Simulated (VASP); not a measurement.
# SrO (I4/mmm) in VASP: further runs

The runs below take SrO through single point, with PBE.

Program: VASP 6.6.1. These are calculated values, not measurements. Logs are shortened: lines on timing, memory, paths and dates and some standing lists are left out, and cuts for length are marked.

**1. The cell of the first run**

It takes space group I4/mmm (No. 139, tetragonal). The conventional cell has a = 3.682 Å, b = 3.682 Å, c = 5.143 Å, α = 90.00°, β = 90.00°, γ = 90.00°. Sr (site symmetry 4/mmm) has 6 O at 2.57 to 2.60 Å within 3.4 Å. O (site symmetry 4/mmm) has 6 Sr at 2.57 to 2.60 Å within 3.4 Å.

**2. Single point, PBE**

Input file INCAR:

```
PREC = Accurate
ENCUT = 600
EDIFF = 1E-6
ISMEAR = 0
SIGMA = 0.01
LREAL = False
LASPH = True
NELM = 120
ALGO = Normal
ISIF = 2
LWAVE = False
LCHARG = True
GGA = PE
LELF = True
LVHAR = True
NBANDS = 15
GGA_COMPAT = False
```

Input file KPOINTS:

```
regular mesh
0
Gamma
  6 6 6
```

Input file POSCAR:

```
SrO
1.0
    0.0000000000      2.6034907543      2.5716301365
    2.6034907543      0.0000000000      2.5716301365
    2.6034907543      2.6034907543      0.0000000000
Sr O
1 1
Direct
    0.0000000000      0.0000000000      0.0000000000
    0.5000000000      0.5000000000      0.5000000000
```

Potentials or basis: VASP PAW PBE potentials, release 64 (Sr_sv, O).

Run with:

```bash
$ cat potpaw_PBE.64/Sr_sv/POTCAR potpaw_PBE.64/O/POTCAR > POTCAR
$ mpirun -np 1 vasp_std > vasp.out
```

OUTCAR:

```text
PREC = Accurate
   ENCUT = 600
   EDIFF = 1E-6
   ISMEAR = 0
   LREAL = False
   LASPH = True
   NELM = 120
   ISIF = 2
   GGA = PE

 ion  position               nearest neighbor table
   1  0.000  0.000  0.000-   2 2.57   2 2.57   2 2.60   2 2.60   2 2.60   2 2.60
   2  0.500  0.500  0.500-   1 2.57   1 2.57   1 2.60   1 2.60   1 2.60   1 2.60

  LATTYP: Found a body centered tetragonal cell.
 ALAT       =     3.6818919342
 C/A-ratio  =     1.3969069068

  Lattice vectors:

 A1 = (   0.0000000000,  -2.6034907543,  -2.5716301365)
 A2 = (   0.0000000000,   2.6034907543,  -2.5716301365)
 A3 = (   2.6034907543,   0.0000000000,   2.5716301365)

Analysis of symmetry for initial positions (statically):
=====================================================================
 Subroutine PRICEL returns:
 Original cell was already a primitive cell.

 Routine SETGRP: Setting up the symmetry group for a
 body centered tetragonal supercell.

 Subroutine GETGRP returns: Found 16 space group operations
 (whereof 16 operations were pure point group operations)
 out of a pool of 16 trial point group operations.

The static configuration has the point symmetry D_4h.

Analysis of symmetry for dynamics (positions and initial velocities):
=====================================================================
 Subroutine PRICEL returns:
 Original cell was already a primitive cell.

 Routine SETGRP: Setting up the symmetry group for a
 body centered tetragonal supercell.

 Subroutine GETGRP returns: Found 16 space group operations
 (whereof 16 operations were pure point group operations)
 out of a pool of 16 trial point group operations.

The dynamic configuration has the point symmetry D_4h.

 Subroutine INISYM returns: Found 16 space group operations
 (whereof 16 operations are pure point group operations),
 and found     1 'primitive' translations

----------------------------------------------------------------------------------------

                                     Primitive cell

  volume of cell :      34.8619

  direct lattice vectors                    reciprocal lattice vectors
     0.000000000  2.603490754  2.571630137    -0.192049847  0.192049847  0.194429204
     2.603490754  0.000000000  2.571630137     0.192049847 -0.192049847  0.194429204
     2.603490754  2.603490754  0.000000000     0.192049847  0.192049847 -0.194429204

  length of vectors
     3.659432424  3.659432424  3.681891934     0.334019464  0.334019464  0.334019464

  position of ions in fractional coordinates (direct lattice)
     0.000000000  0.000000000  0.000000000
     0.500000000  0.500000000  0.500000000

  ion indices of the primitive-cell ions
   primitive index   ion index
                 1           1
                 2           2

----------------------------------------------------------------------------------------

 KPOINTS: regular mesh

Automatic generation of k-mesh.
 Grid dimensions read from file:
 generate k-points for:    6    6    6

 Generating k-lattice:

  Cartesian coordinates                     Fractional coordinates (reciprocal lattice)
    -0.032008308  0.032008308  0.032404867     0.166666667  0.000000000  0.000000000
     0.032008308 -0.032008308  0.032404867     0.000000000  0.166666667  0.000000000
     0.032008308  0.032008308 -0.032404867    -0.000000000 -0.000000000  0.166666667

  Length of vectors
     0.055669911  0.055669911  0.055669911

  Shift w.r.t. Gamma in fractional coordinates (k-lattice)
     0.000000000  0.000000000  0.000000000

 Subroutine IBZKPT returns following result:
 ===========================================

 Found     30 irreducible k-points:

 Following reciprocal coordinates:
            Coordinates               Weight
  0.000000  0.000000  0.000000      1.000000
  0.166667  0.000000  0.000000      8.000000
  0.333333  0.000000  0.000000      8.000000
  0.500000  0.000000  0.000000      4.000000
  0.166667  0.166667  0.000000      2.000000
  0.333333  0.166667  0.000000      8.000000
[... 16 lines left out ...]
  0.333333  0.000000  0.333333      4.000000
  0.500000  0.000000  0.333333     16.000000
 [... further k-points ...]
   k-points           NKPTS =     30   k-points in BZ     NKDIM =     30   number of bands    NBANDS=     15
   number of dos      NEDOS =    301   number of ions     NIONS =      2
   total plane-waves  NPLWV =  27000
   dimension x,y,z NGX =    30 NGY =   30 NGZ =   30
   dimension x,y,z NGXF=    60 NGYF=   60 NGZF=   60
   ions per type =               1   1
   NGX,Y,Z   is equivalent  to a cutoff of  13.63, 13.63, 13.55 a.u.
   NGXF,Y,Z  is equivalent  to a cutoff of  27.26, 27.26, 27.09 a.u.
 SYSTEM =  unknown system
   PREC   = accura    normal or accurate (medium, high low for compatibility)
   ISTART =      0    job   : 0-new  1-cont  2-samecut
   ICHARG =      2    charge: 1-file 2-atom 10-const
   ISPIN  =      1    spin polarized calculation?
   LNONCOLLINEAR =      F non collinear calculations
   LSORBIT =      F    spin-orbit coupling
   LASPH  =      T    aspherical Exc in radial PAW
   ENCUT  =  600.0 eV  44.10 Ry    6.64 a.u.   7.31  7.31  7.35*2*pi/ulx,y,z
   NELM   =    120;   NELMIN=  2; NELMDL= -5     # of ELM steps
   EDIFF  = 0.1E-05   stopping-criterion for ELM
   LREAL  =      F    real-space projection
   EDIFFG = 0.1E-04   stopping-criterion for IOM
   NSW    =      0    number of steps for IOM
   IBRION =     -1    ionic relax: 0-MD 1-quasi-New 2-CG
   NFREE  =      0    steps in history (QN), initial steepest desc. (CG)
   ISIF   =      2    stress and relaxation
   ISYM   =      2    0-nonsym 1-usesym 2-fastsym
   POTIM  = 0.5000    time-step for ionic-motion
   TEBEG  =    0.0;   TEEND  =   0.0 temperature during run
   PSTRESS=    0.0 pullay stress
   NELECT =      16.0000    total number of electrons
   NUPDOWN=      -1.0000    fix difference up-down
   EMIN   =  10.00;   EMAX   =-10.00  energy-range for DOS
   EFERMI =   0.00;   METHOD = LEGACY
   ISMEAR =     0;   SIGMA  =   0.01  broadening in eV -4-tet -1-fermi 0-gaus
   EFERMI_NEDOS =   21; number of points for ismear=-14 and -15
   IALGO  =     38    algorithm
   IMIX   =      4    mixing-type and parameters
     AMIX     =   0.40;   BMIX     =  1.00
     AMIX_MAG =   1.60;   BMIX_MAG =  1.00
  volume/ion in A,a.u.               =      17.43       117.63
  Fermi-wavevector in a.u.,A,eV,Ry     =   1.262790  2.386328 21.696391  1.594640
  Thomas-Fermi vector in A             =   2.396181
   LORBIT       =      0    0 simple, 1 ext, 2 COOP (PROOUT), +10 PAW based schemes
   GGA     = PE    functional components
   LHFCALC =     F    Hartree Fock is set to
   AEXX    =    0.0000 exact exchange contribution
   IVDW    =     0    specifies the selected vdW correction
   LEPSILON=     F    determine dielectric tensor
   LRPA    =     F    only Hartree local field effects (RPA)
 non-spin polarized calculation
 Gauss-broadening in eV      SIGMA  =   0.01
  energy-cutoff  :      600.00
  volume of cell :       34.86
 maximum number of plane-waves:      1195
 NGX is ok and might be reduce to    30

 number of electron      15.9999999 magnetization

 Free energy of the ion-electron system (eV)
  ---------------------------------------------------
  ext. energy  EPLUGINS =         0.00000000
  ---------------------------------------------------
  free energy    TOTEN  =       -12.05383033 eV

  energy without entropy =      -12.05383033  energy(sigma->0) =      -12.05383033

 E-fermi :   1.6130     XC(G=0):  -9.9067

 val. band max:        1.5721709734   @ k =   0.0000   0.0000   0.0000
 cond. band min:       4.7940095919   @ k =   0.5000   0.5000   0.0000
 fundamental gap:      3.2218386185
 Fermi energy:         1.6129551890

 k-point     1 :       0.0000    0.0000    0.0000
  band No.  band energies     occupation
      1     -30.9336      2.00000
      2     -13.5141      2.00000
      3     -12.6001      2.00000
      4     -12.6001      2.00000
      5     -12.5907      2.00000
      6       1.5306      2.00000
      7       1.5306      2.00000
      8       1.5722      2.00000
      9       5.3459      0.00000
     10       7.6701      0.00000
     11       7.6701      0.00000
     12       7.7599      0.00000
     13       9.7293      0.00000
     14       9.8960      0.00000
     15      14.1333      0.00000

 k-point     2 :       0.1667    0.0000    0.0000
  band No.  band energies     occupation
      1     -30.9032      2.00000
      2     -14.0759      2.00000
      3     -12.6222      2.00000
      4     -12.6115      2.00000
      5     -12.1105      2.00000
      6       0.8340      2.00000
      7       1.2213      2.00000
      8       1.2410      2.00000
      9       6.4808      0.00000
     10       7.5006      0.00000
     11       8.1955      0.00000
     12       8.2418      0.00000
     13      10.3935      0.00000
     14      10.5694      0.00000
     15      15.7404      0.00000

 k-point     3 :       0.3333    0.0000    0.0000
  band No.  band energies     occupation
      1     -30.8414      2.00000
      2     -14.7397      2.00000
      3     -12.6655      2.00000
      4     -12.6455      2.00000
      5     -11.5987      2.00000
      6      -0.1679      2.00000
      7       0.6900      2.00000
      8       0.6944      2.00000
      9       7.6519      0.00000
     10       8.6068      0.00000
     11       9.4583      0.00000
     12       9.4800      0.00000
     13      11.9021      0.00000
     14      12.0753      0.00000
     15      17.0967      0.00000
[... 343 lines left out ...]
 k-point    23 :       0.3333    0.0000    0.3333
  band No.  band energies     occupation
      1     -30.8151      2.00000
      2     -14.1879      2.00000
      3     -12.8493      2.00000
      4     -12.8410      2.00000
      5     -12.4104      2.00000
      6       0.4295      2.00000
      7       1.3860      2.00000
      8       1.4351      2.00000
      9       5.3345      0.00000
     10       8.1980      0.00000
     11      11.0461      0.00000
     12      11.0749      0.00000
     13      11.0927      0.00000
     14      11.8117      0.00000
     15      17.7041      0.00000

 k-point    24 :       0.5000    0.0000    0.3333
  band No.  band energies     occupation
      1     -30.7847      2.00000
      2     -14.1862      2.00000
      3     -13.1736      2.00000
      4     -12.8637      2.00000
      5     -12.3443      2.00000
      6       0.7540      2.00000
      7       1.0312      2.00000
      8       1.1935      2.00000
      9       5.6656      0.00000
     10       9.2873      0.00000
     11      10.4066      0.00000
     12      11.5399      0.00000
     13      12.1174      0.00000
     14      13.5551      0.00000
     15      14.9547      0.00000

 [... further k-points ...]

------------------------ aborting loop because EDIFF is reached ----------------------------------------

  FORCE on cell =-STRESS in cart. coord.  units (eV):
  Direction    XX          YY          ZZ          XY          YZ          ZX
  --------------------------------------------------------------------------------------
  -------------------------------------------------------------------------------------
  Total        0.0890227      0.0890227      0.4269311      0.0000000      0.0000000      0.0000000
  in kB        4.0912927      4.0912927     19.6208489      0.0000000      0.0000000      0.0000000
  external PRESSURE =       9.2678114 kB  Pullay stress =       0.0000000 kB

 VOLUME and BASIS-vectors are now :
 -----------------------------------------------------------------------------
  energy-cutoff  :      600.00
  volume of cell :       34.86
      direct lattice vectors                 reciprocal lattice vectors
     0.000000000  2.603490754  2.571630137    -0.192049847  0.192049847  0.194429204
     2.603490754  0.000000000  2.571630137     0.192049847 -0.192049847  0.194429204
     2.603490754  2.603490754  0.000000000     0.192049847  0.192049847 -0.194429204

 POSITION                                       TOTAL-FORCE (eV/Angst)
 -----------------------------------------------------------------------------------
      0.00000      0.00000      0.00000        -0.000000      0.000000      0.000000
      2.60349      2.60349      2.57163         0.000000      0.000000     -0.000000
 -----------------------------------------------------------------------------------
    total drift:                                0.000000      0.000000      0.000000

  FREE ENERGIE OF THE ION-ELECTRON SYSTEM (eV)
  ---------------------------------------------------
  free  energy   TOTEN  =       -12.0538303328 eV

  energy  without entropy=      -12.0538303328  energy(sigma->0) =      -12.05383033
```

It took 25 s on 1 thread of Intel Xeon 8481C, shared host; peak memory 0.18 GiB.

Results:

```yaml
Free_energy: -12.0538 eV
Pressure: 0.9 GPa
Band_gap_on_the_k_mesh: 3.22 eV (least direct gap 3.37 eV)
```

Stress tensor (GPa, compression positive):
```
0.41 0.00 0.00
0.00 0.41 0.00
0.00 0.00 1.96
```

Levels at points of the mesh, in eV from the valence-band top:
```
           k point  band 6  band 7  band 8  band 9  band 10  band 11
(0.00, 0.00, 0.00)   -0.04   -0.04    0.00    3.77     6.10     6.10
(0.50, 0.00, 0.00)   -2.15   -1.12   -1.12    6.41     8.23     8.66
(0.50, 0.50, 0.00)   -0.45   -0.15   -0.15    3.22     7.59     9.97
(0.50, 0.00, 0.50)   -0.53   -0.15   -0.10    3.27     7.58     9.99
```

A k mesh can miss the band edges.

**3. Single point, PBE (strained cell)**

Input file INCAR:

```
  PREC = Accurate
  ENCUT = 600
  EDIFF = 1E-6
  ISMEAR = 0
  SIGMA = 0.02
  LREAL = False
  LASPH = True
  NELM = 120
  ALGO = Normal
  ISIF = 2
  LWAVE = False
  LCHARG = True
  GGA = PE
  LELF = True
  LVHAR = True
  NBANDS = 15
  GGA_COMPAT = False
```

Input file KPOINTS:

```
Automatic mesh
0
Gamma
  6 6 6
```

Input file POSCAR:

```
SrO
1.0
    0.0000000000      2.6041002140      2.5716301365
    2.6041002140      0.0000000000      2.5716301365
    2.6041002140      2.6041002140      0.0000000000
Sr O
1 1
Direct
    0.0000000000      0.0000000000      0.0000000000
    0.5000000000      0.5000000000      0.5000000000
```

Potentials or basis: VASP PAW PBE potentials, release 64 (Sr_sv, O).

Run with:

```bash
$ cat potpaw_PBE.64/Sr_sv/POTCAR potpaw_PBE.64/O/POTCAR > POTCAR
$ mpirun -np 1 vasp_std > vasp.out
```

OUTCAR:

```text
PREC = Accurate
   ENCUT = 600
   EDIFF = 1E-6
   ISMEAR = 0
   LREAL = False
   LASPH = True
   NELM = 120
   ISIF = 2
   GGA = PE

 ion  position               nearest neighbor table
   1  0.000  0.000  0.000-   2 2.57   2 2.57   2 2.60   2 2.60   2 2.60   2 2.60
   2  0.500  0.500  0.500-   1 2.57   1 2.57   1 2.60   1 2.60   1 2.60   1 2.60

  LATTYP: Found a body centered tetragonal cell.
 ALAT       =     3.6827538404
 C/A-ratio  =     1.3965799768

  Lattice vectors:
[... 619 lines left out ...]
 [... further k-points ...]

------------------------ aborting loop because EDIFF is reached ----------------------------------------

  FORCE on cell =-STRESS in cart. coord.  units (eV):
  Direction    XX          YY          ZZ          XY          YZ          ZX
  --------------------------------------------------------------------------------------
  -------------------------------------------------------------------------------------
  Total        0.0784285      0.0784285      0.4221428      0.0000000      0.0000000      0.0000000
  in kB        3.6027191      3.6027191     19.3917090      0.0000000      0.0000000      0.0000000
  external PRESSURE =       8.8657157 kB  Pullay stress =       0.0000000 kB

 VOLUME and BASIS-vectors are now :
 -----------------------------------------------------------------------------
  energy-cutoff  :      600.00
  volume of cell :       34.88
      direct lattice vectors                 reciprocal lattice vectors
     0.000000000  2.604100214  2.571630137    -0.192004900  0.192004900  0.194429204
     2.604100214  0.000000000  2.571630137     0.192004900 -0.192004900  0.194429204
     2.604100214  2.604100214  0.000000000     0.192004900  0.192004900 -0.194429204

 POSITION                                       TOTAL-FORCE (eV/Angst)
 -----------------------------------------------------------------------------------
      0.00000      0.00000      0.00000         0.000000     -0.000000      0.000000
      2.60410      2.60410      2.57163        -0.000000      0.000000      0.000000
 -----------------------------------------------------------------------------------
    total drift:                                0.000000      0.000000      0.000000

  FREE ENERGIE OF THE ION-ELECTRON SYSTEM (eV)
  ---------------------------------------------------
  free  energy   TOTEN  =       -12.0538861303 eV

  energy  without entropy=      -12.0538861303  energy(sigma->0) =      -12.05388613
```

OSZICAR:

```text
N       E                     dE             d eps       ncg     rms          rms(c)
DAV:   1     0.744735417448E+02    0.74474E+02   -0.91326E+03   900   0.116E+03
DAV:   2    -0.106900942577E+02   -0.85164E+02   -0.77835E+02  1230   0.233E+02
DAV:   3    -0.141834774991E+02   -0.34934E+01   -0.34754E+01  1240   0.419E+01
DAV:   4    -0.142512387072E+02   -0.67761E-01   -0.67758E-01  1095   0.561E+00
DAV:   5    -0.142533490960E+02   -0.21104E-02   -0.21104E-02  1194   0.748E-01    0.157E+01
DAV:   6    -0.122116065662E+02    0.20417E+01   -0.67977E+00   914   0.193E+01    0.185E+01
DAV:   7    -0.120633996664E+02    0.14821E+00   -0.31961E-01  1040   0.497E+00    0.107E+01
DAV:   8    -0.120520298454E+02    0.11370E-01   -0.12212E-01  1173   0.351E+00    0.397E-01
DAV:   9    -0.120532647507E+02   -0.12349E-02   -0.60637E-03  1099   0.496E-01    0.235E-01
DAV:  10    -0.120537168547E+02   -0.45210E-03   -0.45246E-04   977   0.203E-01    0.897E-02
DAV:  11    -0.120538670562E+02   -0.15020E-03   -0.15528E-04   956   0.931E-02    0.284E-02
DAV:  12    -0.120538861796E+02   -0.19123E-04   -0.29090E-05   970   0.398E-02    0.260E-02
DAV:  13    -0.120538861303E+02    0.49291E-07   -0.17568E-06   997   0.117E-02
   1 F= -.12053886E+02 E0= -.12053886E+02  d E =-.129112E-35
```

stdout:

```text
POSCAR found type information on POSCAR SrO
 POSCAR found :  2 types and       2 ions
 scaLAPACK will be used
 LDA part: xc-table for (Slater+PW92), standard interpolation
 POSCAR, INCAR and KPOINTS ok, starting setup
 FFT: planning ... GRIDC
 FFT: planning ... GRID_SOFT
 FFT: planning ... GRID
 WAVECAR not read
 entering main loop
```

It took 21 s on 1 thread of Intel Xeon 8481C, shared host; peak memory 0.18 GiB.

What came out:

```yaml
Free_energy: -12.0539 eV
Pressure: 0.9 GPa
Band_gap_on_the_k_mesh: 3.22 eV (least direct gap 3.37 eV)
```

Levels at points of the mesh, in eV from the valence-band top:
```tsv
k point	band 5	band 6	band 7	band 8	band 9	band 10	band 11	band 12
(0.00, 0.00, 0.00)	-14.17	-0.04	-0.04	0.00	3.77	6.10	6.10	6.19
(0.50, 0.00, 0.00)	-12.99	-2.15	-1.12	-1.12	6.41	8.22	8.66	8.68
(0.50, 0.50, 0.00)	-14.52	-0.45	-0.15	-0.15	3.22	7.59	9.97	10.16
(0.50, 0.00, 0.50)	-14.49	-0.53	-0.15	-0.10	3.27	7.58	9.98	10.10
```

Caveat: the cell differs from its parent crystal (strained cell).
